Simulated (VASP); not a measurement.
Na: single point with PBE

The system is Na.

```xyz
1
Lattice="-2.0983 2.0983 2.0983 2.0983 -2.0983 2.0983 2.0983 2.0983 -2.0983" Properties=species:S:1:pos:R:3 pbc="T T T"
Na    0.0000    0.0000    0.0000
```

```json
{
  "Program": "VASP 6.6.1",
  "Task": "single point",
  "Functional": "PBE",
  "Potentials or basis": "VASP PAW PBE potentials, release 64 (Na_pv)",
  "Cutoff": "500 eV",
  "k mesh": "14 × 14 × 14",
  "Occupations": "gaussian, width 0.1 eV",
  "Spin": "no spin polarisation"
}
```

```
Pressure               : 0.0 GPa
Band gap on the k mesh : zero (an odd number of electrons rules out a gap without spin polarisation)
```

Levels at points of the mesh, in eV from the Fermi level:
| k point | band 1 | band 2 | band 3 | band 4 | band 5 | band 6 | band 7 |
| --- | --- | --- | --- | --- | --- | --- | --- |
| (0.00, 0.00, 0.00) | -24.87 | -24.87 | -24.87 | -3.26 | 11.78 | 11.78 | 11.78 |
| (0.50, 0.00, 0.00) | -24.91 | -24.89 | -24.87 | 0.78 | 1.25 | 8.24 | 9.20 |
| (0.50, 0.50, 0.50) | -24.90 | -24.90 | -24.90 | 4.55 | 4.55 | 4.93 | 4.93 |

Wall time 34 s on 1 thread of AMD EPYC 7R13, with other jobs on the host, peak memory 0.17 GiB.
